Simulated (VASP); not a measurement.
Set up this calculation in VASP 6.6.1, as the native input.

```
Task                   : single point
Functional             : PBE
Potentials or basis    : VASP PAW PBE potentials, release 64 (Cd, Si, N)
Cutoff                 : 600 eV
k mesh                 : 9 × 9 × 4
Occupations            : fermi-dirac, width 0.02 eV
Spin                   : no spin polarisation
Dipole correction      : no
Further INCAR settings : ALGO = Normal; EDIFF = 1e-06; NBANDS = 21
```

The structure of CdSiN2 lies in POSCAR:

```
CdSiN2
1.0
    3.1506466926      0.0000000000      0.0000000000
   -1.5753233463      2.7285400741      0.0000000000
    0.0000000000      0.0000000000      5.7823569046
Cd Si N
1 1 2
Direct
    0.3333333333      0.6666666667      0.0100593009
    0.6666666667      0.3333333333      0.5235966066
    0.3333333333      0.6666666667      0.4097884848
    0.6666666667      0.3333333333      0.8065556076
```

These files were run (other wordings do the same):

INCAR

```
SYSTEM = CdSiN2
ALGO     = Normal         ! electronic algorithm
EDIFF    = 1E-6           ! SCF threshold, eV
ENCUT    = 600            ! plane-wave cutoff, eV
GGA      = PE             ! functional
GGA_COMPAT= .False.      
ISIF     = 2              ! what is computed and relaxed
ISMEAR   = -1             ! smearing method
LASPH    = .True.         ! aspherical terms in the spheres
LCHARG   = .False.        ! write CHGCAR
LREAL    = .False.        ! projectors in reciprocal space
LWAVE    = .False.        ! write WAVECAR
NBANDS   = 21             ! bands
NELM     = 120            ! most SCF steps
PREC     = Accurate       ! precision mode
SIGMA    = 0.02           ! smearing width, eV
```

KPOINTS

```
k-points
0
Gamma
  9 9 4
  0 0 0
```

Potentials or basis: VASP PAW PBE potentials, release 64 (Cd, Si, N).

Launch:

```console
$ cat potpaw_PBE.64/Cd/POTCAR potpaw_PBE.64/Si/POTCAR potpaw_PBE.64/N/POTCAR > POTCAR
$ mpirun -np 1 vasp_std > vasp.out
```

It gave:

| Item | Value |
| --- | --- |
| Pressure | 0.8 GPa |
| Largest force | 0.153 eV/Å |
| Band gap on the k mesh | zero (filled and empty bands touch) |

Caveat: semilocal functionals underestimate gaps, and a narrow one can read as zero.

Run time: 42 s on 1 thread of Intel Xeon 8481C, with other jobs on the host, peak memory 0.22 GiB.
